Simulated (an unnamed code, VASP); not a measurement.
## Te in VASP and in the unnamed code

```
Te
1.0
     6.01341    0.00000    0.00000
     0.00000    6.01341    0.00000
     0.00000    0.00000    6.01341
Te
8
Direct
  0.00000 0.00000 0.00000
  0.50000 0.50000 0.50000
  0.25000 0.00000 0.50000
  0.75000 0.00000 0.50000
  0.50000 0.25000 0.00000
  0.50000 0.75000 0.00000
  0.00000 0.50000 0.25000
  0.00000 0.50000 0.75000
```

Alike in both runs: functional LDA; k mesh 4 × 4 × 4; occupations fermi-dirac, width 0.1 eV; no spin polarisation.

The unnamed code relaxed the structure, and its values are those at the end. VASP's run is a single point on that final structure, the one shown.

|  | VASP | unnamed code |
| --- | --- | --- |
| version | VASP 6.6.1 | unnamed code |
| potentials or method | VASP PAW LDA potentials, release 64 (Te) | plane waves (420 eV) with PAW, scalar-relativistic |
| plane-wave cutoff (eV) | 520 | 420 |
| valence electrons in the cell | 48 | 128 |

|  | VASP | unnamed code | unnamed code less VASP |
| --- | --- | --- | --- |
| pressure (GPa) | 0.0 | 0.0 | -0.03 |

The unnamed code warns that its potentials were made for another functional, while VASP's fit it. LDA's correlation is that of Perdew and Zunger in VASP and of Perdew and Wang (1992) in the unnamed code. VASP's potentials hold 48 valence electrons a cell and the unnamed code's 128, so a difference there can come from the potentials and not from the codes.

Neither program's run includes spin-orbit coupling.
